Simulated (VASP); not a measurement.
# BaTiO3 (Amm2) in VASP: further runs, part 2 of 2

VASP 6.6.1.

**3. Single point, r2SCAN+U (all Ba atoms moved +0.300 Å, as atom 1 along Cartesian [0 0 1])**

Contents of POSCAR:

```
BaTiO3
1.0
    3.9951440239      0.0000000000      0.0000000000
    0.0000000000      2.8424767275      2.8480072467
    0.0000000000     -2.8424767275      2.8480072467
Ba Ti O
1 1 3
Direct
    0.0000000000      0.0570745066      0.0570745066
    0.5000000000      0.5135753574      0.5135753574
    0.0000000000      0.4947134011      0.4947134011
    0.5000000000      0.4954342955      0.9880908446
    0.5000000000      0.9880908446      0.4954342955
```

Contents of INCAR.step1:

```
SYSTEM = BaTiO3
PREC = Accurate
ENCUT = 520
ISMEAR = 0
SIGMA = 0.05
LREAL = .False.
LASPH = .True.
NELM = 150
LMAXMIX = 4
LDAU = .True.
LDAUTYPE = 2
LDAUL = -1 2 -1
LDAUU = 0 4 0
LDAUJ = 0 0 0
NBANDS = 28
GGA = PE
ALGO = Normal
EDIFF = 1E-4
LWAVE = .True.
LCHARG = .False.
```

Contents of INCAR.step2:

```
SYSTEM = BaTiO3
PREC = Accurate
ENCUT = 520
EDIFF = 1E-7
ISMEAR = 0
SIGMA = 0.05
LREAL = .False.
LASPH = .True.
NELM = 150
ALGO = Normal
ISIF = 2
LWAVE = .False.
LCHARG = .True.
LMAXMIX = 4
LDAU = .True.
LDAUTYPE = 2
LDAUL = -1 2 -1
LDAUU = 0 4 0
LDAUJ = 0 0 0
LDAUPRINT = 1
METAGGA = R2SCAN
LMIXTAU = .True.
LELF = .True.
LVHAR = .True.
NBANDS = 28
ISTART = 1
```

Contents of KPOINTS:

```
regular mesh
0
Gamma
  6 6 6
  0 0 0
```

Potentials or basis: VASP PAW PBE potentials, release 64 (Ba_sv, Ti_sv, O).

Launch:

```console
cat potpaw_PBE.64/Ba_sv/POTCAR potpaw_PBE.64/Ti_sv/POTCAR potpaw_PBE.64/O/POTCAR > POTCAR
cp INCAR.step1 INCAR
mpirun -np 1 vasp_std > vasp.out
cp INCAR.step2 INCAR
mpirun -np 1 vasp_std > vasp.out
```

OUTCAR:

```text
SYSTEM = BaTiO3
   PREC = Accurate
   ENCUT = 520
   EDIFF = 1E-7
   ISMEAR = 0
   LREAL = .False.
   LASPH = .True.
   NELM = 150
   ISIF = 2
   METAGGA = R2SCAN
   ISTART = 1

 ion  position               nearest neighbor table
   1  0.000  0.057  0.057-   3 2.49   4 2.68   5 2.68   4 2.68   5 2.68   3 2.86   3 2.86   5 3.03
                             4 3.03   5 3.03   4 3.03   3 3.20   2 3.28   2 3.28   2 3.48   2 3.48
   2  0.500  0.514  0.514-   4 1.91   5 1.91   3 2.00   3 2.00   5 2.12   4 2.12   1 3.28   1 3.28
[... 992 lines left out ...]
  -------------------------------------------------------------------------------------
  Total        2.9357753      1.7220077      4.1646012      0.0000000      0.0000000      0.0000000
  in kB       72.7164971     42.6525711    103.1534026      0.0000000      0.0000000      0.0000000
  external PRESSURE =      72.8408236 kB  Pullay stress =       0.0000000 kB

 VOLUME and BASIS-vectors are now :
 -----------------------------------------------------------------------------
  energy-cutoff  :      520.00
  volume of cell :       64.68
      direct lattice vectors                 reciprocal lattice vectors
     3.995144024  0.000000000  0.000000000     0.250303867  0.000000000  0.000000000
     0.000000000  2.842476727  2.848007247     0.000000000  0.175902935  0.175561351
     0.000000000 -2.842476727  2.848007247     0.000000000 -0.175902935  0.175561351

 POSITION                                       TOTAL-FORCE (eV/Angst)
 -----------------------------------------------------------------------------------
      0.00000      0.00000      0.32510         0.000000     -0.000000     -2.626708
      1.99757      0.00000      2.92533         0.000000     -0.000000      0.709954
      0.00000      0.00000      2.81789         0.000000     -0.000000      0.687640
      1.99757     -1.40036      4.22509         0.000000     -0.239539      0.614557
      1.99757      1.40036      4.22509         0.000000      0.239539      0.614557
 -----------------------------------------------------------------------------------
    total drift:                                0.000000      0.000003      0.010137

  FREE ENERGIE OF THE ION-ELECTRON SYSTEM (eV)
  ---------------------------------------------------
  free  energy   TOTEN  =       -71.2743064922 eV

  energy  without entropy=      -71.2743064922  energy(sigma->0) =      -71.27430649
```

OSZICAR.step1:

```text
N       E                     dE             d eps       ncg     rms          rms(c)
DAV:   1     0.435018584810E+03    0.43502E+03   -0.20593E+04  2912   0.154E+03
DAV:   2    -0.384500137703E+01   -0.43886E+03   -0.41981E+03  3424   0.428E+02
DAV:   3    -0.468962885198E+02   -0.43051E+02   -0.42703E+02  4120   0.134E+02
DAV:   4    -0.489475689457E+02   -0.20513E+01   -0.20468E+01  4348   0.248E+01
DAV:   5    -0.490183703465E+02   -0.70801E-01   -0.70789E-01  4084   0.358E+00    0.237E+01
DAV:   6    -0.367920810723E+02    0.12226E+02   -0.57369E+01  4296   0.690E+01    0.930E+00
DAV:   7    -0.369912789142E+02   -0.19920E+00   -0.70757E+00  3788   0.162E+01    0.584E+00
DAV:   8    -0.369776477667E+02    0.13631E-01   -0.13112E+00  3640   0.101E+01    0.226E+00
DAV:   9    -0.369542881195E+02    0.23360E-01   -0.20078E-01  3496   0.412E+00    0.101E+00
DAV:  10    -0.369607223114E+02   -0.64342E-02   -0.11116E-01  3316   0.211E+00    0.100E+00
DAV:  11    -0.369479961893E+02    0.12726E-01   -0.71006E-02  3716   0.241E+00    0.270E-01
DAV:  12    -0.369470634689E+02    0.93272E-03   -0.44086E-03  3572   0.658E-01    0.587E-02
DAV:  13    -0.369471031607E+02   -0.39692E-04   -0.73356E-04  4016   0.182E-01
   1 F= -.36947103E+02 E0= -.36947103E+02  d E =-.247971E-15
```

Run time: 5.8 min. Hardware: 1 thread of AMD EPYC 9755, shared host; peak memory 0.2 GiB.

Results:

```
Free energy            : -71.2743 eV
Pressure               : 7.3 GPa
Largest force          : 2.627 eV/Å
Band gap on the k mesh : 2.89 eV (least direct gap 3.22 eV)
```

Forces on the atoms (eV/Å):
```
Ba   0.000  0.000 -2.627
Ti   0.000  0.000  0.710
O    0.000  0.000  0.688
O    0.000 -0.240  0.615
O    0.000  0.240  0.615
```

Stress tensor (GPa, compression positive):
```
 7.27  0.00  0.00
 0.00  4.27  0.00
 0.00  0.00 10.32
```

Eigenvalues of the final occupation matrices:
```
    site  spin  trace               eigenvalues
site 2 d     1   0.77  0.10 0.10 0.10 0.23 0.24
site 2 d     2   0.77  0.10 0.10 0.10 0.23 0.24
```

Caveat: the cell differs from its parent crystal (all Ba atoms moved +0.300 Å, as atom 1 along Cartesian [0 0 1]); the stress differs along the axes, from 4 to 10 GPa; the PAW data sets were made with another functional, which shifts forces and pressure a little; spin-orbit coupling is left out, which moves the levels of the heavy elements.

**4. Single point, r2SCAN+U (all Ba atoms moved -0.225 Å, as atom 1 along Cartesian [0 0 1])**

POSCAR, as its differences from that of step 3:

```diff
@@ -8,3 +8,3 @@
 Direct
-    0.0000000000      0.0570745066      0.0570745066
+    0.0000000000     -0.0350952027     -0.0350952027
     0.5000000000      0.5135753574      0.5135753574
```

Contents of INCAR.step1:

```
SYSTEM = BaTiO3
PREC = Accurate
ENCUT = 520
ISMEAR = 0
SIGMA = 0.05
LREAL = .FALSE.
LASPH = .TRUE.
NELM = 150
LMAXMIX = 4
LDAU = .TRUE.
LDAUTYPE = 2
LDAUL = -1 2 -1
LDAUU = 0 4 0
LDAUJ = 0 0 0
NBANDS = 28
GGA = PE
ALGO = Normal
EDIFF = 1E-4
LWAVE = .TRUE.
LCHARG = .FALSE.
```

Contents of INCAR.step2:

```
SYSTEM = BaTiO3
PREC = Accurate
ENCUT = 520
EDIFF = 1E-6
ISMEAR = 0
SIGMA = 0.05
LREAL = .FALSE.
LASPH = .TRUE.
NELM = 150
ALGO = Normal
ISIF = 2
LWAVE = .FALSE.
LCHARG = .TRUE.
LMAXMIX = 4
LDAU = .TRUE.
LDAUTYPE = 2
LDAUL = -1 2 -1
LDAUU = 0 4 0
LDAUJ = 0 0 0
LDAUPRINT = 1
METAGGA = R2SCAN
LMIXTAU = .TRUE.
LELF = .TRUE.
LVHAR = .TRUE.
NBANDS = 28
ISTART = 1
```

Contents of KPOINTS:

```
regular mesh
0
G
  6 6 6
  0 0 0
```

Launch:

```console
cat potpaw_PBE.64/Ba_sv/POTCAR potpaw_PBE.64/Ti_sv/POTCAR potpaw_PBE.64/O/POTCAR > POTCAR
cp INCAR.step1 INCAR
mpirun -np 1 vasp_std > vasp.out
cp INCAR.step2 INCAR
mpirun -np 1 vasp_std > vasp.out
```

Wall time 4.5 min (1 thread of AMD EPYC 9755, shared host); peak memory 0.21 GiB.

It converged, with:

```yaml
Free_energy: -71.4604 eV
Pressure: 5.1 GPa
Largest_force: 1.658 eV/Å
Band_gap_on_the_k_mesh: 2.82 eV (least direct gap 3.12 eV)
```

Forces in eV/Å, atoms in the order of the input:
```
Ba   0.000  0.000  1.658
Ti   0.000  0.000 -1.431
O    0.000  0.000 -0.235
O    0.000 -0.242  0.004
O    0.000  0.242  0.004
```

Stress tensor (GPa, compression positive):
```
5.43 0.00 0.00
0.00 3.66 0.00
0.00 0.00 6.21
```

Levels at points of the mesh, in eV from the valence-band top:
| k point | band 18 | band 19 | band 20 | band 21 | band 22 | band 23 |
| --- | --- | --- | --- | --- | --- | --- |
| (0.00, 0.00, 0.00) | -0.34 | -0.31 | -0.29 | 2.82 | 2.83 | 2.92 |
| (0.50, 0.00, 0.00) | -1.36 | -0.96 | -0.93 | 3.11 | 4.40 | 4.40 |
| (0.00, 0.50, 0.00) | -1.47 | -0.89 | -0.83 | 3.00 | 4.39 | 4.41 |
| (0.50, 0.50, 0.00) | -0.95 | -0.95 | -0.09 | 4.46 | 4.46 | 4.88 |
| (0.00, 0.50, 0.50) | -0.91 | -0.87 | -0.12 | 4.42 | 4.45 | 4.87 |
| (0.50, 0.50, 0.50) | -0.07 | -0.04 | 0.00 | 5.01 | 5.05 | 5.14 |

Eigenvalues of the final occupation matrices:
```tsv
site	spin	trace	eigenvalues
site 2 d	1	0.77	0.10 0.10 0.10 0.23 0.24
site 2 d	2	0.77	0.10 0.10 0.10 0.23 0.24
```

Caveat: the cell differs from its parent crystal (all Ba atoms moved -0.225 Å, as atom 1 along Cartesian [0 0 1]); the cell stands under pressure; the PAW data sets were made with another functional, which shifts forces and pressure a little; spin-orbit coupling is left out, which moves the levels of the heavy elements.

**5. The runs side by side**

```csv
cell,gap on the mesh (eV),pressure (GPa),largest force (eV/Å)
"as given, atomic positions A",2.84,4.2,0.57
"as given, atomic positions B",2.89,7.3,2.63
"as given, atomic positions C",2.82,5.1,1.66
```

Alike in all rows: task single point; level r2SCAN+U; potentials or basis VASP PAW PBE potentials, release 64 (Ba_sv, Ti_sv, O); no spin polarisation; Ti d U = 4.0 eV; k mesh 6 × 6 × 6; cutoff (eV) 520; smearing gaussian 0.05 eV.

Caveats: the PAW data sets were made with another functional, which shifts forces and pressure a little; spin-orbit coupling is left out, which moves the levels of the heavy elements; the cell stands under pressure (at least some runs); the stress differs along the axes, from 4 to 10 GPa (at least some runs).

Absolute energies hang on the potentials; compare differences alone.
